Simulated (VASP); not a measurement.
Here is a VASP 6.6.1 calculation.

INCAR

```
SYSTEM = GaAs
ALGO = Normal ; EDIFF = 1E-7
EDIFFG = -0.002 ; ENCUT = 500
GGA_COMPAT = .FALSE. ; IBRION = 2
ISIF = 3 ; ISMEAR = 0
LASPH = .TRUE. ; LCHARG = .FALSE.
LREAL = .FALSE. ; LWAVE = .FALSE.
NELM = 120 ; NELMIN = 4
NSW = 100 ; PREC = Accurate
SIGMA = 0.01
```

File KPOINTS:

```
k-points
0
G
  12 12 12
  0 0 0
```

File POSCAR:

```
GaAs
1.0
    0.0000000000      2.8350000000      2.8350000000
    2.8350000000      0.0000000000      2.8350000000
    2.8350000000      2.8350000000      0.0000000000
Ga As
1 1
Direct
    0.0000000000      0.0000000000      0.0000000000
    0.2500000000      0.2500000000      0.2500000000
```

Potentials or basis: VASP PAW LDA potentials, release 64 (Ga_d, As).

Command:

```console
$ cat potpaw_LDA.64/Ga_d/POTCAR potpaw_LDA.64/As/POTCAR > POTCAR
$ mpirun -np 1 vasp_std > vasp.out
```

(1) What does it give for the band gap on the k mesh?

(2) What does it give for the relaxed volume?

(3) Predict the relaxed cell.

(4) Predict the space group after relaxing (to 0.1 Å).

Results:

(1) 0.50 eV.

(2) 22.08 Å³/atom.

(3) a = 3.968 Å, b = 3.968 Å, c = 3.968 Å, α = 60.00°, β = 60.00°, γ = 60.00°.

(4) F-43m (No. 216).

Caveat: semilocal functionals underestimate gaps, and a narrow one can read as zero.

Cost: the LDA cell relaxation behind this (2 atoms in its input) took 68 s on one MPI rank of Intel Xeon (Emerald Rapids). The host was shared with other jobs, which can slow a run.
